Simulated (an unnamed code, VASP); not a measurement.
**Y2Be2Pb in VASP and in the unnamed code**

```
CELL_PARAMETERS angstrom
5.38722 0.00000 0.00000
0.00000 5.38722 0.00000
0.00000 0.00000 3.93969
ATOMIC_POSITIONS crystal
Y 0.00000 0.50000 0.50000
Y 0.50000 0.00000 0.50000
Be 0.50000 0.50000 0.25268
Be 0.50000 0.50000 0.74732
Pb 0.00000 0.00000 0.00000
```

Change from the starting cell: species swapped into the CeMg2Si2 type (P4/mmm, No. 123).

Alike in both runs: functional PBE; k mesh 4 × 4 × 4; occupations gaussian, width 0.1 eV; no spin polarisation.

The unnamed code relaxed the structure, and its values are those at the end. VASP's run is a single point on that final structure, the one shown.

```csv
,VASP,unnamed code
version,VASP 6.6.1,unnamed code
potentials or method,"VASP PAW PBE potentials, release 64 (Y_sv, Be, Pb_d)","scalar-relativistic, plane waves, PAW"
plane-wave cutoff (eV),520,420
valence electrons in the cell,40,40
```

The unnamed code gave:

- gap on the k mesh at the Fermi level (eV): none
- pressure (GPa): 0.0
- rms of the force components (eV/Å): 0.002

Estimate VASP's values.

gap on the k mesh at the Fermi level (eV): none; pressure (GPa): 0.0; rms of the force components (eV/Å): 0.004.

A gap of «none» marks a metal or a gap that the smearing closes.

The k mesh is coarse, so the values compare programs but aren't converged. Spin-orbit coupling is off throughout.

How long it took:

|  | VASP | unnamed code |
| --- | --- | --- |
| wall time | not given | 29 s |
| run on | 1 core | 1 thread |
| processor | Intel Xeon Platinum 8259CL (Skylake/Cascade Lake) | Intel Xeon 6975P-C (Granite Rapids) |
| launch command | `mpirun -np 1 vasp_std > vasp.out` | `dft run input.yaml --threads 1 --pin off --max-ram 2560MiB --backend cpu --events-out ev --progress --plain --runs-dir out` |

Each run was timed once on a host shared with other jobs, which can slow it. The unnamed code's time covers its whole relaxation, of 17 steps. The unnamed code was a development build. These times show the scale of the cost.
